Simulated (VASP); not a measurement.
Runs of VASP 6.6.1 on SiBr. The structure is that of space group P6/mmm (No. 191), or close to it. The cells are those of the table. The cell was generated, and may not be a known phase.

```tsv
task	cell	k mesh	cutoff (eV)	gap on the mesh (eV)	pressure (GPa)	relaxed volume (Å³/atom)
single point	a = 5.299, b = 5.299, c = 4.967 Å, angles 90.0, 90.0, 120.0°, 4 atoms	6 × 6 × 4	520	none	(a)	-
single point	a = 5.303, b = 5.303, c = 4.965 Å, angles 90.0, 90.0, 120.0°, 4 atoms	12 × 12 × 10	520	none	0.0	-
relaxation of cell and atoms	relaxed from a = 4.561, b = 4.561, c = 5.581 Å, angles 90.0, 90.0, 120.0°, 4 atoms	6 × 6 × 4	600	none	0.0	30.53
relaxation of cell and atoms	relaxed from a = 5.299, b = 5.299, c = 4.967 Å, angles 90.0, 90.0, 120.0°, 4 atoms	12 × 12 × 10	600	none	0.0	30.20
single point	a = 4.561, b = 4.561, c = 5.581 Å, angles 90.0, 90.0, 120.0°, 4 atoms	6 × 6 × 4	520	none	4.0	-
```

Alike in all rows: level PBE; potentials or basis VASP PAW PBE potentials, release 64 (Si, Br); no spin polarisation; smearing gaussian 0.1 eV.

Fill in the values left out.

(a) 0.1.

Caveats: the volume moved by over 15 % at a fixed basis, so the end points are rough (at least some runs); the stress differs along the axes, from -5 to 8 GPa (at least some runs).

A k mesh can miss the band edges, and the runs leave out spin-orbit coupling on Br.

A gap of «none» marks levels without a gap at the run's occupations.

Wall times with 4 atoms in the input: PBE single point (3 runs), 14 to 97 s each; PBE cell relaxation (2 runs), 2.1 to 3.7 min each. They ran on one MPI rank of Intel Xeon 6975P-C (Granite Rapids). Launch command: `mpirun -np 1 vasp_std > vasp.out`. This isn't a like-for-like benchmark. The hosts were shared with other jobs.
